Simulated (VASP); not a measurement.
A run of VASP 6.6.1 is set up as follows.

File INCAR:

```
SYSTEM = ZrSe3
PREC     = Accurate       ! precision mode
ENCUT    = 500            ! plane-wave cutoff, eV
EDIFF    = 1E-7           ! SCF threshold, eV
ISMEAR   = 0              ! smearing method
SIGMA    = 0.1            ! smearing width, eV
LREAL    = .FALSE.        ! projectors in reciprocal space
LASPH    = .TRUE.         ! aspherical terms in the spheres
NELM     = 120            ! most SCF steps
ALGO     = Normal         ! electronic algorithm
ISIF     = 3              ! what is computed and relaxed
LWAVE    = .FALSE.        ! write WAVECAR
LCHARG   = .FALSE.        ! write CHGCAR
GGA      = PE             ! functional
IBRION   = 2              ! ionic algorithm
NSW      = 90             ! ionic steps
EDIFFG   = -0.04          ! ionic threshold
GGA_COMPAT= .FALSE.      
NELMIN   = 4
```

KPOINTS

```
Automatic mesh
0
G
  4 4 4
  0 0 0
```

The input POSCAR:

```
ZrSe3
1.0
   -3.1504783800      3.1504783800      3.1504783800
    3.1504783800     -3.1504783800      3.1504783800
    3.1504783800      3.1504783800     -3.1504783800
Zr Se
1 3
Direct
    0.0000000000      0.0000000000      0.0000000000
    0.0000000000      0.5000000000      0.5000000000
    0.5000000000      0.0000000000      0.5000000000
    0.5000000000      0.5000000000      0.0000000000
```

Potentials or basis: VASP PAW PBE potentials, release 64 (Zr_sv, Se).

Command:

```bash
$ cat potpaw_PBE.64/Zr_sv/POTCAR potpaw_PBE.64/Se/POTCAR > POTCAR
$ mpirun -np 1 vasp_std > vasp.out
```

Predict the space group after relaxing (to 0.1 Å).

Im-3m (No. 229).

What does it give for the relaxed cell?

a = 4.882 Å, b = 4.882 Å, c = 4.882 Å, α = 109.47°, β = 109.47°, γ = 109.47°.

What does it give for the band gap on the k mesh?

Zero (bands 15 and 16 overlap by 3.06 eV).

Final structure:
```
Zr Se
1.0
    -2.81863    2.81863    2.81863
     2.81863   -2.81863    2.81863
     2.81863    2.81863   -2.81863
Zr Se
1 3
Direct
  0.00000 0.00000 0.00000
  0.00000 0.50000 0.50000
  0.50000 0.00000 0.50000
  0.50000 0.50000 0.00000
```

The PBE cell relaxation behind this (4 atoms in its input) took 86 s (wall time) on one MPI rank of Intel Xeon 8481C. The host was shared with other jobs, which can slow a run.
